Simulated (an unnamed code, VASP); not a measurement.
## SnTe: VASP beside the unnamed code

```
Te Sn
1.0
     0.00000    3.15085    3.15085
     3.15085    0.00000    3.15085
     3.15085    3.15085    0.00000
Te Sn
1 1
Cartesian
  3.1509 3.1509 3.1509
  0.0000 0.0000 0.0000
```

Alike in both runs: task relaxation of cell and atoms; functional HSE06; k mesh 4 × 4 × 4; occupations fermi-dirac, width 0.05 eV; no spin polarisation.

|  | VASP | unnamed code |
| --- | --- | --- |
| version | VASP 6.6.1 | unnamed code |
| potentials or method | VASP PAW PBE potentials, release 64 (Te, Sn_d) | unnamed-code PAW |
| plane-wave cutoff (eV) | 500 | 420 |
| valence electrons in the cell | 20 | 30 |

VASP gave:

```
relaxed volume (Å³/atom)                                                      : 31.86
relaxed length of the cell vector where the two differ most in proportion (Å) : 4.483
```

Which values does the unnamed code return?

Relaxed volume (Å³/atom): 32.15; relaxed length of the cell vector where the two differ most in proportion (Å): 4.497.

VASP's potentials hold 20 valence electrons a cell and the unnamed code's 30, so a difference there can come from the potentials and not from the codes.

The k mesh is coarse, so the values compare programs but aren't converged. Spin-orbit coupling is off throughout. Noted on the unnamed code's run: the plane-wave basis is chosen anew once the cell has moved, so the energies of steps on either side of that aren't comparable.

Wall times: HSE06 cell relaxation in the unnamed code, 36 s on 2 threads of Intel Xeon Platinum 8488C (Sapphire Rapids). The hosts were shared, so the times are rough. The unnamed code was a development build.
